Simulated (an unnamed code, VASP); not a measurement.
# One calculation of CdF2, two programs

Contents of INCAR:

```
  PREC = Accurate
  ENCUT = 520
  EDIFF = 1E-7
  ISMEAR = -1
  SIGMA = 0.02
  LREAL = F
  LASPH = T
  NELM = 80
  ALGO = Normal
  ISIF = 2
  LWAVE = F
  LCHARG = F
  GGA = PE
  NBANDS = 20
```

File KPOINTS:

```
regular mesh
0
Gamma
  8 8 8
```

The input POSCAR:

```
CdF2
1.0
    0.0000000000      2.6941776783      2.6941776783
    2.7615321202      0.0000000000      2.6941776783
    2.7615321202      2.6941776783      0.0000000000
Cd F
1 2
Direct
    0.0000000000      0.0000000000      0.0000000000
    0.2500000000      0.2500000000      0.2500000000
    0.7500000000      0.7500000000      0.7500000000
```

Input for the unnamed code:

```yaml
crystal:
  lattice:
    - [0.0, 2.6941776783, 2.6941776783]
    - [2.7615321202, 0.0, 2.6941776783]
    - [2.7615321202, 2.6941776783, 0.0]
  atoms:
    - { symbol: Cd, position: [0.0, 0.0, 0.0] }
    - { symbol: F, position: [0.25, 0.25, 0.25] }
    - { symbol: F, position: [0.75, 0.75, 0.75] }
kpoints:
  mp_grid: { grid: [8, 8, 8] }
  band_path:
    path:
      - [0.0, 0.0, 0.0]
      - [0.5, 0.0, 0.5]
      - [0.625, 0.25, 0.625]
      - [0.375, 0.375, 0.75]
      - [0.5, 0.5, 0.5]
      - [0.5, 0.25, 0.75]
    npoints: 1
hamiltonian:
  xc: pbe
scf:
  occupations: { method: fermi_dirac, width: 0.02 }
  n_extra_bands: 4
output:
  forces: true
  stress: true
  eigenvalues: true
  write_density: true
  write_potential: true
  elf: true
  volumetric_format: npy
```

Change from the starting cell: uniaxial_x strain +2.5%.

Alike in both runs: task single point; functional PBE; k mesh 8 × 8 × 8; occupations fermi-dirac, width 0.02 eV; no spin polarisation.

|  | VASP | unnamed code |
| --- | --- | --- |
| version | VASP 6.6.1 | unnamed code |
| potentials or method | VASP PAW PBE potentials, release 64 (Cd, F) | plane waves, PAW |
| plane-wave cutoff (eV) | 520 | 420 |
| valence electrons in the cell | 26 | 34 |

|  | VASP | unnamed code | unnamed code less VASP |
| --- | --- | --- | --- |
| gap on the k mesh at the Fermi level (eV) | 2.95 | 2.98 | +0.031 |
| pressure (GPa) | 3.3 | 2.7 | -0.62 |
| traceless stress, the component that is largest in VASP (GPa) | -1.74 | -1.77 | -0.028 |

VASP's potentials hold 26 valence electrons a cell and the unnamed code's 34, so a difference there can come from the potentials and not from the codes.

Time and hardware:

- unnamed code: 1.8 s of wall time on 2 threads of an Arm Neoverse V1, started by `dft run input.yaml --threads 2 --pin off --max-ram 2211MiB --backend cpu --events-out ev --progress --plain --runs-dir out`.

Each time is that of a single run on a host shared with other jobs, which can slow it. A time includes anything else that the run computed. The unnamed code was a development build. These times show the scale of the cost.
